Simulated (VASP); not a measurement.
# MgS (Imm2) in VASP: a series of runs

MgS is run at these levels: PBEsol; tasks: single point.

All numbers are computed with VASP 6.6.1; they aren't measurements. Logs are shortened: lines on timing, memory, paths and dates and some standing lists are left out, and cuts for length are marked.

### 1 The cell of the first run

It takes space group Imm2 (No. 44, orthorhombic). Conventional cell: a = 3.842 Å, b = 4.198 Å, c = 5.937 Å, α = 90.00°, β = 90.00°, γ = 90.00°. Within 3.2 Å of Mg (site symmetry mm2) lie 4 S at 2.43 to 2.57 Å. Within 3.2 Å of S (site symmetry mm2) lie 4 Mg at 2.43 to 2.57 Å.

### 2 Single point, PBEsol

File INCAR:

```
PREC = Accurate
ENCUT = 600
EDIFF = 1E-6
ISMEAR = 0
SIGMA = 0.02
LREAL = F
LASPH = T
NELM = 120
ALGO = Normal
ISIF = 2
LWAVE = F
LCHARG = F
GGA = PS
NBANDS = 16
GGA_COMPAT = F
```

File KPOINTS:

```
regular mesh
0
Gamma
  6 4 6
```

File POSCAR:

```
MgS
1.0
    4.1979968432      0.0000000000      0.0000000000
    0.0000000000      5.9368641383      0.0000000000
    0.0000000000      0.0000000000      3.8418511158
Mg S
2 2
Direct
    0.0000000000      0.0000000000      0.0000000000
    0.5000000000      0.5000000000      0.4999970000
    0.5000000000      0.2500000000      0.0000000000
    0.0000000000      0.7500000000      0.4999970000
```

Potentials or basis: VASP PAW PBE potentials, release 64 (Mg, S).

The run is started by

```
$ cat potpaw_PBE.64/Mg/POTCAR potpaw_PBE.64/S/POTCAR > POTCAR
$ mpirun -np 1 vasp_std > vasp.out
```

OUTCAR:

```text
PREC = Accurate
   ENCUT = 600
   EDIFF = 1E-6
   ISMEAR = 0
   LREAL = F
   LASPH = T
   NELM = 120
   ISIF = 2
   GGA = PS

 ion  position               nearest neighbor table
   1  0.000  0.000  0.000-   4 2.43   4 2.43   3 2.57   3 2.57
   2  0.500  0.500  0.500-   3 2.43   3 2.43   4 2.57   4 2.57
   3  0.500  0.250  0.000-   2 2.43   2 2.43   1 2.57   1 2.57
   4  0.000  0.750  0.500-   1 2.43   1 2.43   2 2.57   2 2.57

  LATTYP: Found a simple orthorhombic cell.
 ALAT       =     3.8418511158
 B/A-ratio  =     1.0927015953
 C/A-ratio  =     1.5453134334

  Lattice vectors:

 A1 = (   0.0000000000,   0.0000000000,   3.8418511158)
 A2 = (   4.1979968432,   0.0000000000,   0.0000000000)
 A3 = (   0.0000000000,   5.9368641383,   0.0000000000)

Analysis of symmetry for initial positions (statically):
=====================================================================
 Subroutine PRICEL returns following result:

  LATTYP: Found a body centered orthorhombic cell.
 ALAT       =     3.8418511158
 B/A-ratio  =     1.0927015953
 C/A-ratio  =     1.5453134334

  Lattice vectors:

 A1 = (  -2.0989984216,  -2.9684320691,  -1.9209140323)
 A2 = (   2.0989984216,  -2.9684320691,   1.9209140323)
 A3 = (  -2.0989984216,   2.9684320691,   1.9209370835)

   2 primitive cells build up your supercell.

 Routine SETGRP: Setting up the symmetry group for a
 simple orthorhombic supercell.

 Subroutine GETGRP returns: Found  4 space group operations
 (whereof  4 operations were pure point group operations)
 out of a pool of  8 trial point group operations.

The static configuration has the point symmetry C_2v.

Analysis of symmetry for dynamics (positions and initial velocities):
=====================================================================
 Subroutine PRICEL returns following result:

  LATTYP: Found a body centered orthorhombic cell.
 ALAT       =     3.8418511158
 B/A-ratio  =     1.0927015953
 C/A-ratio  =     1.5453134334

  Lattice vectors:

 A1 = (  -2.0989984216,  -2.9684320691,  -1.9209140323)
 A2 = (   2.0989984216,  -2.9684320691,   1.9209140323)
 A3 = (  -2.0989984216,   2.9684320691,   1.9209370835)

   2 primitive cells build up your supercell.

 Routine SETGRP: Setting up the symmetry group for a
[... 104 lines left out ...]
   ENCUT  =  600.0 eV  44.10 Ry    6.64 a.u.   8.38 11.86  7.67*2*pi/ulx,y,z
   NELM   =    120;   NELMIN=  2; NELMDL= -5     # of ELM steps
   EDIFF  = 0.1E-05   stopping-criterion for ELM
   LREAL  =      F    real-space projection
   EDIFFG = 0.1E-04   stopping-criterion for IOM
   NSW    =      0    number of steps for IOM
   IBRION =     -1    ionic relax: 0-MD 1-quasi-New 2-CG
   NFREE  =      0    steps in history (QN), initial steepest desc. (CG)
   ISIF   =      2    stress and relaxation
   ISYM   =      2    0-nonsym 1-usesym 2-fastsym
   POTIM  = 0.5000    time-step for ionic-motion
   TEBEG  =    0.0;   TEEND  =   0.0 temperature during run
   PSTRESS=    0.0 pullay stress
   NELECT =      16.0000    total number of electrons
   NUPDOWN=      -1.0000    fix difference up-down
   EMIN   =  10.00;   EMAX   =-10.00  energy-range for DOS
   EFERMI =   0.00;   METHOD = LEGACY
   ISMEAR =     0;   SIGMA  =   0.02  broadening in eV -4-tet -1-fermi 0-gaus
   EFERMI_NEDOS =   21; number of points for ismear=-14 and -15
   IALGO  =     38    algorithm
   IMIX   =      4    mixing-type and parameters
     AMIX     =   0.40;   BMIX     =  1.00
     AMIX_MAG =   1.60;   BMIX_MAG =  1.00
  volume/ion in A,a.u.               =      23.94       161.54
  Fermi-wavevector in a.u.,A,eV,Ry     =   0.901713  1.703990 11.062707  0.813086
  Thomas-Fermi vector in A             =   2.024827
   LORBIT       =      0    0 simple, 1 ext, 2 COOP (PROOUT), +10 PAW based schemes
   GGA     = PS    functional components
   LHFCALC =     F    Hartree Fock is set to
   AEXX    =    0.0000 exact exchange contribution
   IVDW    =     0    specifies the selected vdW correction
   LEPSILON=     F    determine dielectric tensor
   LRPA    =     F    only Hartree local field effects (RPA)
 non-spin polarized calculation
 Gauss-broadening in eV      SIGMA  =   0.02
  energy-cutoff  :      600.00
  volume of cell :       95.75
 maximum number of plane-waves:      3228
 NGX is ok and might be reduce to    36

 number of electron      16.0000001 magnetization

 Free energy of the ion-electron system (eV)
  ---------------------------------------------------
  ext. energy  EPLUGINS =         0.00000000
  ---------------------------------------------------
  free energy    TOTEN  =       -17.66662277 eV

  energy without entropy =      -17.66662277  energy(sigma->0) =      -17.66662277

 E-fermi :   1.0010     XC(G=0):  -8.3703

 val. band max:        0.9010605406   @ k =   0.0000   0.0000   0.0000
 cond. band min:       3.6540465904   @ k =   0.0000   0.0000   0.0000
 fundamental gap:      2.7529860498
 Fermi energy:         1.0010495630

 k-point     1 :       0.0000    0.0000    0.0000
  band No.  band energies     occupation
      1     -10.4202      2.00000
      2      -9.6577      2.00000
      3      -2.1557      2.00000
      4      -0.4378      2.00000
      5       0.1396      2.00000
      6       0.5786      2.00000
[... 433 lines left out ...]
      3      -2.1658      2.00000
      4      -2.1658      2.00000
      5      -0.0073      2.00000
      6      -0.0073      2.00000
[... 8 lines left out ...]
     15       9.2954      0.00000
     16       9.2954      0.00000

 [... further k-points ...]

------------------------ aborting loop because EDIFF is reached ----------------------------------------

  FORCE on cell =-STRESS in cart. coord.  units (eV):
  Direction    XX          YY          ZZ          XY          YZ          ZX
  --------------------------------------------------------------------------------------
  -------------------------------------------------------------------------------------
  Total       -3.7236662     -2.1390801      0.9123671      0.0000000      0.0000000      0.0000000
  in kB      -62.3076787    -35.7929811     15.2665338      0.0000000      0.0000000      0.0000000
  external PRESSURE =     -27.6113753 kB  Pullay stress =       0.0000000 kB

 VOLUME and BASIS-vectors are now :
 -----------------------------------------------------------------------------
  energy-cutoff  :      600.00
  volume of cell :       95.75
      direct lattice vectors                 reciprocal lattice vectors
     4.197996843  0.000000000  0.000000000     0.238208850  0.000000000  0.000000000
     0.000000000  5.936864138  0.000000000     0.000000000  0.168439091  0.000000000
     0.000000000  0.000000000  3.841851116     0.000000000  0.000000000  0.260291190

 POSITION                                       TOTAL-FORCE (eV/Angst)
 -----------------------------------------------------------------------------------
      0.00000      0.00000      0.00000        -0.000000      0.391752     -0.000000
      2.09900      2.96843      1.92091        -0.000000      0.391752     -0.000000
      2.09900      1.48422      0.00000         0.000000     -0.391752     -0.000000
      0.00000      4.45265      1.92091         0.000000     -0.391752      0.000000
 -----------------------------------------------------------------------------------
    total drift:                                0.000000      0.000507      0.006418

  FREE ENERGIE OF THE ION-ELECTRON SYSTEM (eV)
  ---------------------------------------------------
  free  energy   TOTEN  =       -17.6666227688 eV

  energy  without entropy=      -17.6666227688  energy(sigma->0) =      -17.66662277
```

stdout:

```text
POSCAR found type information on POSCAR MgS
 POSCAR found :  2 types and       4 ions
 scaLAPACK will be used
 -----------------------------------------------------------------------------
|                                                                             |
|                                                                             |
|     You enforced a specific xc type in the INCAR file but a different       |
|     I HOPE YOU KNOW WHAT YOU ARE DOING!                                     |
|                                                                             |
 -----------------------------------------------------------------------------

 LDA part: xc-table for (Slater+PW92), standard interpolation
 POSCAR, INCAR and KPOINTS ok, starting setup
 FFT: planning ... GRIDC
 FFT: planning ... GRID_SOFT
 FFT: planning ... GRID
 WAVECAR not read
 entering main loop
```

Wall time 37 s (1 thread of Intel Xeon 8481C, shared host); peak memory 0.27 GiB.

What came out:

| Property | Result |
| --- | --- |
| Free energy | -17.6666 eV |
| Pressure | -2.8 GPa |
| Largest force | 0.392 eV/Å |
| Band gap on the k mesh | 2.75 eV |

Forces on the atoms (eV/Å):
```
Mg   0.000  0.392  0.000
Mg   0.000  0.392  0.000
S    0.000 -0.392  0.000
S    0.000 -0.392  0.000
```

Stress tensor (GPa, compression positive):
```
-6.23  0.00  0.00
 0.00 -3.58  0.00
 0.00  0.00  1.53
```

Levels at points of the mesh, in eV from the valence-band top:
| k point | band 6 | band 7 | band 8 | band 9 | band 10 | band 11 |
| --- | --- | --- | --- | --- | --- | --- |
| (0.00, 0.00, 0.00) | -0.32 | -0.31 | 0.00 | 2.75 | 3.51 | 5.60 |
| (0.50, 0.00, 0.00) | -1.71 | -0.26 | -0.26 | 6.28 | 6.28 | 6.34 |
| (0.00, 0.50, 0.00) | -0.88 | -0.41 | -0.41 | 4.50 | 4.50 | 6.31 |
| (0.50, 0.50, 0.00) | -0.59 | -0.25 | -0.25 | 4.66 | 4.66 | 7.05 |
| (0.00, 0.00, 0.50) | -1.56 | -0.55 | -0.55 | 5.77 | 5.77 | 6.18 |
| (0.50, 0.00, 0.50) | -1.25 | -1.25 | -1.25 | 3.51 | 3.51 | 5.16 |
| (0.00, 0.50, 0.50) | -0.71 | -0.54 | -0.54 | 4.43 | 4.43 | 6.97 |
| (0.50, 0.50, 0.50) | -1.89 | -1.48 | -1.48 | 4.96 | 4.96 | 7.15 |

Caveat: the stress differs along the axes, from -6 to 2 GPa; the PAW data sets were made with another functional, which shifts forces and pressure a little.

### 3 Single point, PBEsol

File INCAR:

```
SYSTEM = MgS
PREC = Accurate ; ENCUT = 600
EDIFF = 1E-6 ; ISMEAR = 0
SIGMA = 0.02 ; LREAL = .FALSE.
LASPH = .TRUE. ; NELM = 120
ALGO = Normal ; ISIF = 2
LWAVE = .FALSE. ; LCHARG = .FALSE.
GGA = PS ; NBANDS = 16
GGA_COMPAT = .FALSE.
```

File KPOINTS:

```
Automatic mesh
0
G
  6 4 6
  0 0 0
```

File POSCAR:

```
MgS
1.0
    4.1979968432      0.0000000000      0.0000000000
    0.0000000000      5.9368641383      0.0000000000
    0.0000000000      0.0000000000      3.8435202502
Mg S
2 2
Direct
    0.0000000000      0.0066619225      0.0000000000
    0.5000000000      0.5066619225      0.5000000000
    0.5000000000      0.2433380775      0.0000000000
    0.0000000000      0.7433380775      0.5000000000
```

Potentials or basis: VASP PAW PBE potentials, release 64 (Mg, S).

The run is started by

```
$ cat potpaw_PBE.64/Mg/POTCAR potpaw_PBE.64/S/POTCAR > POTCAR
$ mpirun -np 1 vasp_std > vasp.out
```

OUTCAR:

```text
SYSTEM = MgS
   PREC = Accurate
   ENCUT = 600
   EDIFF = 1E-6
   ISMEAR = 0
   LREAL = .FALSE.
   LASPH = .TRUE.
   NELM = 120
   ISIF = 2
   GGA = PS

 ion  position               nearest neighbor table
   1  0.000  0.007  0.000-   4 2.48   4 2.48   3 2.53   3 2.53
   2  0.500  0.507  0.500-   3 2.48   3 2.48   4 2.53   4 2.53
   3  0.500  0.243  0.000-   2 2.48   2 2.48   1 2.53   1 2.53
   4  0.000  0.743  0.500-   1 2.48   1 2.48   2 2.53   2 2.53

  LATTYP: Found a simple orthorhombic cell.
 ALAT       =     3.8435202502
[... 677 lines left out ...]
  --------------------------------------------------------------------------------------
  -------------------------------------------------------------------------------------
  Total       -3.2931366     -2.4890508     -0.0539812      0.0000000      0.0000000      0.0000000
  in kB      -55.0797477    -41.6309139     -0.9028690      0.0000000      0.0000000      0.0000000
  external PRESSURE =     -32.5378436 kB  Pullay stress =       0.0000000 kB

 VOLUME and BASIS-vectors are now :
 -----------------------------------------------------------------------------
  energy-cutoff  :      600.00
  volume of cell :       95.79
      direct lattice vectors                 reciprocal lattice vectors
     4.197996843  0.000000000  0.000000000     0.238208850  0.000000000  0.000000000
     0.000000000  5.936864138  0.000000000     0.000000000  0.168439091  0.000000000
     0.000000000  0.000000000  3.843520250     0.000000000  0.000000000  0.260178153

 POSITION                                       TOTAL-FORCE (eV/Angst)
 -----------------------------------------------------------------------------------
      0.00000      0.03955      0.00000        -0.000000      0.000191     -0.000000
      2.09900      3.00798      1.92176        -0.000000      0.000191     -0.000000
      2.09900      1.44467      0.00000         0.000000     -0.000191      0.000000
      0.00000      4.41310      1.92176         0.000000     -0.000191      0.000000
 -----------------------------------------------------------------------------------
    total drift:                                0.000000      0.000340     -0.000001

  FREE ENERGIE OF THE ION-ELECTRON SYSTEM (eV)
  ---------------------------------------------------
  free  energy   TOTEN  =       -17.6975187537 eV

  energy  without entropy=      -17.6975187537  energy(sigma->0) =      -17.69751875
```

OSZICAR:

```text
N       E                     dE             d eps       ncg     rms          rms(c)
DAV:   1     0.657691351860E+02    0.65769E+02   -0.64109E+03  1536   0.890E+02
DAV:   2    -0.117928438085E+02   -0.77562E+02   -0.70499E+02  2232   0.141E+02
DAV:   3    -0.186241767240E+02   -0.68313E+01   -0.68017E+01  2040   0.452E+01
DAV:   4    -0.187107987056E+02   -0.86622E-01   -0.86607E-01  1904   0.619E+00
DAV:   5    -0.187123813611E+02   -0.15827E-02   -0.15826E-02  2056   0.858E-01    0.514E+00
DAV:   6    -0.177749399257E+02    0.93744E+00   -0.13946E+00  1608   0.538E+00    0.369E+00
DAV:   7    -0.176958698513E+02    0.79070E-01   -0.30976E-01  1824   0.256E+00    0.265E+00
DAV:   8    -0.176998544840E+02   -0.39846E-02   -0.32487E-02  1696   0.115E+00    0.158E+00
DAV:   9    -0.176973223551E+02    0.25321E-02   -0.40297E-03  1880   0.393E-01    0.469E-01
DAV:  10    -0.176974443852E+02   -0.12203E-03   -0.80763E-04  1896   0.131E-01    0.886E-02
DAV:  11    -0.176975156184E+02   -0.71233E-04   -0.55462E-05  1744   0.400E-02    0.496E-02
DAV:  12    -0.176975185491E+02   -0.29307E-05   -0.45462E-06  1896   0.128E-02    0.238E-02
DAV:  13    -0.176975187537E+02   -0.20454E-06   -0.19519E-06  1624   0.742E-03
   1 F= -.17697519E+02 E0= -.17697519E+02  d E =-.893136E-12
```

Wall time 53 s (1 thread of Intel Xeon 8481C, shared host); peak memory 0.27 GiB.

Results:

| Item | Value |
| --- | --- |
| Free energy | -17.6975 eV |
| Pressure | -3.3 GPa |
| Band gap on the k mesh | 2.63 eV |

Stress tensor (GPa, compression positive):
```
-5.51  0.00  0.00
 0.00 -4.16  0.00
 0.00  0.00 -0.09
```

Caveat: the stress differs along the axes, from -6 to -0 GPa; the PAW data sets were made with another functional, which shifts forces and pressure a little.
